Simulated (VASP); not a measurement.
A run of VASP 6.6.1:

The input INCAR:

```
SYSTEM = TiSi
  ALGO = Normal
  EDIFF = 1E-6
  ENCUT = 520
  GGA = PS
  ISIF = 2
  ISMEAR = 0
  LASPH = .True.
  LCHARG = .True.
  LELF = .True.
  LREAL = .False.
  LVHAR = .True.
  LWAVE = .False.
  NBANDS = 15
  NELM = 80
  PREC = Accurate
  SIGMA = 0.1
```

Contents of KPOINTS:

```
k-points
0
Gamma
  8 8 6
  0 0 0
```

File POSCAR:

```
TiSi
1.0
    1.8095908619     -2.0951344723     -0.0054632412
    1.8308888469      2.1134006668     -0.0030200312
   -0.0088839883      0.0021943956      3.7788288131
Ti Si
1 1
Direct
    0.4914330599      0.5029933751     -0.0152611325
   -0.0332980432     -0.0074852665      0.4997889997
```

Potentials or basis: VASP PAW PBE potentials, release 64 (Ti_sv, Si).

Launch:

```console
$ cat potpaw_PBE.64/Ti_sv/POTCAR potpaw_PBE.64/Si/POTCAR > POTCAR
$ mpirun -np 1 vasp_std > vasp.out
```

Hardware: 1 thread of Intel Xeon 8259CL, with other jobs on the host.

**Question.** Estimate the wall time of this run.

**Answer.** Run time: 89 s on 1 thread of Intel Xeon 8259CL (shared host), peak memory 0.21 GiB. Counts: scf iterations 13, k points 196.
